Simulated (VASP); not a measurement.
Wanted: the native input for a VASP 6.6.1 run.

| Property | Result |
| --- | --- |
| Task | single point |
| Functional | PBE |
| Potentials or basis | VASP PAW PBE potentials, release 64 (Ba_sv, S) |
| Cutoff | 500 eV |
| k mesh | 2 × 2 × 2 |
| Occupations | gaussian, width 0.01 eV |
| Spin | no spin polarisation |
| Dipole correction | no |
| Further INCAR settings | ALGO = Normal; EDIFF = 1e-06; NBANDS = 15 |

The structure of BaS lies in POSCAR:

```
BaS
1.0
    0.0000000000      3.5194117709      3.5194117709
    3.5194117709      0.0000000000      3.5194117709
    3.5194117709      3.5194117709      0.0000000000
Ba S
1 1
Direct
    0.0000000000      0.0000000000      0.0000000000
    0.2500000000      0.2500000000      0.2500000000
```

One way to write it, as run:

INCAR

```
PREC = Accurate
ENCUT = 500
EDIFF = 1E-6
ISMEAR = 0
SIGMA = 0.01
LREAL = False
LASPH = True
NELM = 120
ALGO = Normal
ISIF = 2
LWAVE = False
LCHARG = False
GGA = PE
NBANDS = 15
GGA_COMPAT = False
```

KPOINTS

```
Automatic mesh
0
Gamma
  2 2 2
```

Potentials or basis: VASP PAW PBE potentials, release 64 (Ba_sv, S).

Run with:

```console
$ cat potpaw_PBE.64/Ba_sv/POTCAR potpaw_PBE.64/S/POTCAR > POTCAR
$ mpirun -np 1 vasp_std > vasp.out
```

Results of the run:

```json
{
  "Pressure": "0.7 GPa",
  "Band gap on the k mesh": "2.75 eV, indirect (least direct gap 3.43 eV)"
}
```

Caveat: the k points lie up to 0.77 Å⁻¹ apart; spin-orbit coupling is left out, which moves the levels of the heavy elements.

It took 10 s on 1 thread of Intel Xeon 8259CL, on a shared host, peak memory 0.2 GiB.
